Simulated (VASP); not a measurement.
Write the native input for VASP 6.6.1 that does the following.

```
Task                   : relaxation of cell and atoms
Functional             : r2SCAN
Potentials or basis    : VASP PAW PBE potentials, release 64 (Al)
Cutoff                 : 550 eV
k mesh                 : 9 × 9 × 5
Occupations            : fermi-dirac, width 0.1 eV
Spin                   : no spin polarisation
Target pressure        : 60 GPa
Dipole correction      : no
Further INCAR settings : ALGO = Normal; EDIFF = 1e-07; IBRION = 2; EDIFFG = -0.02; NSW = 60; ISIF = 3
```

Al:

```
CELL_PARAMETERS angstrom
2.86000 0.00000 0.00000
-1.43000 2.47683 0.00000
0.00000 0.00000 4.67038
ATOMIC_POSITIONS crystal
Al 0.33333 0.66667 0.25000
Al 0.66667 0.33333 0.75000
```

This isn't the form of Al at room conditions, which is fcc.

These files were run (other wordings do the same):

POSCAR

```
Al
1.0
    2.8600000000      0.0000000000      0.0000000000
   -1.4300000000      2.4768326548      0.0000000000
    0.0000000000      0.0000000000      4.6703800000
Al
2
Direct
    0.3333333333      0.6666666667      0.2500000000
    0.6666666667      0.3333333333      0.7500000000
```

INCAR.step1

```
SYSTEM = Al
ALGO     = Normal         ! electronic algorithm
EDIFF    = 1E-5           ! SCF threshold, eV
EDIFFG   = -0.005         ! ionic threshold
ENCUT    = 550            ! plane-wave cutoff, eV
GGA      = PE             ! functional
GGA_COMPAT= .FALSE.      
IBRION   = 2              ! ionic algorithm
ISIF     = 3              ! what is computed and relaxed
ISMEAR   = -1             ! smearing method
LASPH    = .TRUE.         ! aspherical terms in the spheres
LCHARG   = .FALSE.        ! write CHGCAR
LREAL    = .FALSE.        ! projectors in reciprocal space
LWAVE    = .TRUE.         ! write WAVECAR
NELM     = 120            ! most SCF steps
NELMIN   = 4            
NSW      = 100            ! ionic steps
PREC     = Accurate       ! precision mode
SIGMA    = 0.1            ! smearing width, eV
```

INCAR.step2

```
SYSTEM = Al
ALGO     = Normal         ! electronic algorithm
EDIFF    = 1E-7           ! SCF threshold, eV
EDIFFG   = -0.02          ! ionic threshold
ENCUT    = 550            ! plane-wave cutoff, eV
GGA_COMPAT= .FALSE.      
IBRION   = 2              ! ionic algorithm
ISIF     = 3              ! what is computed and relaxed
ISMEAR   = -1             ! smearing method
ISTART   = 1            
LASPH    = .TRUE.         ! aspherical terms in the spheres
LCHARG   = .FALSE.        ! write CHGCAR
LMIXTAU  = .TRUE.       
LREAL    = .FALSE.        ! projectors in reciprocal space
LWAVE    = .FALSE.        ! write WAVECAR
METAGGA  = R2SCAN         ! meta-GGA
NELM     = 120            ! most SCF steps
NELMIN   = 4            
NSW      = 60             ! ionic steps
PREC     = Accurate       ! precision mode
PSTRESS  = 600.0        
SIGMA    = 0.1            ! smearing width, eV
```

KPOINTS

```
k-points
0
G
  9 9 5
  0 0 0
```

Potentials or basis: VASP PAW PBE potentials, release 64 (Al).

Launch:

```bash
$ cat potpaw_PBE.64/Al/POTCAR > POTCAR
$ cp INCAR.step1 INCAR
$ mpirun -np 1 vasp_std > vasp.out
$ cp INCAR.step2 INCAR
$ mpirun -np 1 vasp_std > vasp.out
```

Results of the run:

| Quantity | Value |
| --- | --- |
| Relaxed volume | 11.43 Å³/atom |
| Relaxed cell | a = 2.509 Å, b = 2.509 Å, c = 4.195 Å, α = 90.00°, β = 90.00°, γ = 120.00° |
| Space group after relaxing (to 0.1 Å) | P6_3/mmc (No. 194) |
| Energy change on relaxing (the run minimises the enthalpy) | +634.4 meV/atom |
| Ionic steps | 10 |
| Pressure after relaxing | 60.0 GPa |
| Band gap on the k mesh | zero (bands 3 and 4 overlap by 5.70 eV) |

Caveat: the cell is relaxed towards a set pressure, so the run minimises the enthalpy, not the energy; the volume moved by over 15 % at a fixed basis, so the end points are rough; the PAW data sets were made with another functional, which shifts forces and pressure a little.

Wall time 3.7 min on 1 thread of Intel(R) Xeon(R) Processor (Emerald Rapids), on a shared host, peak memory 0.16 GiB.
